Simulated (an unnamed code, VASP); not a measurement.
One calculation of W, two programs

```
CELL_PARAMETERS angstrom
3.22883 0.00000 0.00000
0.00000 3.22883 0.00000
0.00000 0.00000 29.80361
ATOMIC_POSITIONS crystal
W 0.00000 0.00000 0.63864
W 0.50000 0.50000 0.68371
W 0.00000 0.00000 0.74270
W 0.50000 0.50000 0.78591
```

Alike in both runs: task single point; functional PBE; k mesh 10 × 10 × 1; occupations methfessel-paxton of order 1, width 0.1 eV; no spin polarisation.

```csv
,VASP,unnamed code
version,VASP 6.6.1,unnamed code
potentials or method,"VASP PAW PBE potentials, release 64 (W_sv), cutoff 400 eV","scalar-relativistic, plane waves, PAW"
valence electrons in the cell,56,56
```

```csv
,VASP,unnamed code,unnamed code less VASP
gap on the k mesh at the Fermi level (eV),none,none,-
rms of the force components (eV/Å),0.275,0.285,+0.0102
```

Atom by atom the forces differ by 0.019 eV/Å (rms over components). A gap of «none» marks a metal or a gap that the smearing closes. The unnamed code's warnings: xc potential rough in thin density.

Spin-orbit coupling is off throughout.

Time and hardware:

|  | VASP | unnamed code |
| --- | --- | --- |
| wall time | not given | 10 s |
| run on | 1 core | 4 threads |
| processor | Intel Xeon 6975P-C (Granite Rapids) | Intel Xeon Platinum 8259CL (Skylake/Cascade Lake) |
| launch command | `mpirun -np 1 vasp_std > vasp.out` | `dft run input.yaml --threads 4 --pin off --max-ram 10240MiB --backend cpu --events-out ev --progress --plain --runs-dir out` |

Each run was timed once on a shared host, so it is rough. A time includes anything else that the run computed. The unnamed code was a development build.
